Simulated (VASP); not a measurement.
Input of a VASP 6.6.1 run:

File INCAR:

```
SYSTEM = PtSe2
ALGO     = Normal         ! electronic algorithm
DIPOL    = 0.5 0.5 0.500
EDIFF    = 1E-6           ! SCF threshold, eV
ENCUT    = 400            ! plane-wave cutoff, eV
GGA      = PE             ! functional
GGA_COMPAT= .False.      
IDIPOL   = 3            
ISIF     = 2              ! what is computed and relaxed
ISMEAR   = 0              ! smearing method
IVDW     = 12             ! dispersion correction
LASPH    = .True.         ! aspherical terms in the spheres
LCHARG   = .True.         ! write CHGCAR
LDIPOL   = .True.       
LELF     = .True.         ! ELF
LREAL    = .False.        ! projectors in reciprocal space
LVACPOTAV= .True.       
LVHAR    = .True.       
LWAVE    = .False.        ! write WAVECAR
NBANDS   = 18             ! bands
NELM     = 120            ! most SCF steps
NELMDL   = -8           
PREC     = Accurate       ! precision mode
SIGMA    = 0.02           ! smearing width, eV
```

File KPOINTS:

```
k-points
0
Gamma
  9 9 1
  0 0 0
```

File POSCAR:

```
PtSe2
1.0
    3.5210000000      0.0000000000      0.0000000000
   -1.7605000000      3.0492754467      0.0000000000
    0.0000000000      0.0000000000     32.0000000000
Pt Se
1 2
Direct
    0.0000000000      0.0000000000      0.5000000000
    0.3333333333      0.6666666667      0.5396093750
    0.6666666667      0.3333333333      0.4603906250
```

Potentials or basis: VASP PAW PBE potentials, release 64 (Pt, Se).

The run is started by

```sh
$ cat potpaw_PBE.64/Pt/POTCAR potpaw_PBE.64/Se/POTCAR > POTCAR
$ mpirun -np 1 vasp_std > vasp.out
```

Task: Estimate the band gap on the k mesh.

Result: 1.50 eV (least direct gap 1.77 eV).

Task: Estimate the dispersion energy per atom.

Result: -0.335 eV.

Task: What does it give for the largest force?

Result: 2.536 eV/Å.

Forces in eV/Å, atoms in the order of the input:
```
Pt   0.000  0.000  0.000
Se   0.000  0.000  2.536
Se   0.000  0.000 -2.536
```

Caveat: spin-orbit coupling is left out, which moves the levels of the heavy elements.

Timing: the PBE+D3(BJ) single point behind this (3 atoms in its input) took 66 s on one MPI rank of Intel Xeon 8481C. The host was shared with other jobs, which can slow a run.
